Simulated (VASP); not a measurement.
A run of VASP 6.6.1 is set up as follows.

File INCAR:

```
SYSTEM = Hg
ALGO = Normal ; EDIFF = 1E-6
ENCUT = 520 ; GGA = PS
ISIF = 2 ; ISMEAR = 0
LASPH = .True. ; LCHARG = .False.
LREAL = .False. ; LWAVE = .False.
NBANDS = 25 ; NELM = 80
PREC = Accurate ; SIGMA = 0.05
```

KPOINTS

```
k-points
0
Gamma
  12 12 4
  0 0 0
```

The input POSCAR:

```
Hg
1.0
    3.2404862762     -1.8670613674      0.0624347092
    3.2404862762      1.8670613674      0.0624347092
   -1.9979914906      0.0000000000      8.7140804016
Hg
3
Direct
    0.7680014655      0.7680014655      0.3000784852
    0.2319985345      0.2319985345      0.6999215148
    0.0000000000      0.0000000000      0.0000000000
```

Potentials or basis: VASP PAW PBE potentials, release 64 (Hg).

Launch:

```console
$ cat potpaw_PBE.64/Hg/POTCAR > POTCAR
$ mpirun -np 1 vasp_std > vasp.out
```

Question: What does it give for the pressure?

Answer: -2.3 GPa.

Question: Predict the largest force.

Answer: 0.021 eV/Å.

Question: Estimate the band gap on the k mesh.

Answer: 0.66 eV (least direct gap 1.14 eV).

Forces in eV/Å, atoms in the order of the input:
```
Hg  -0.016  0.000  0.013
Hg   0.016  0.000 -0.013
Hg   0.000  0.000  0.000
```

Caveat: the cell differs from its parent crystal (strained); the PAW data sets were made with another functional, which shifts forces and pressure a little; spin-orbit coupling is left out, which moves the levels of the heavy elements. A k mesh can miss the band edges.

Timing: the PBEsol single point behind this (3 atoms in its input) took 3.9 min of wall time on one MPI rank of Intel Xeon Platinum 8375C (Ice Lake). The host was shared, so the time is rough.
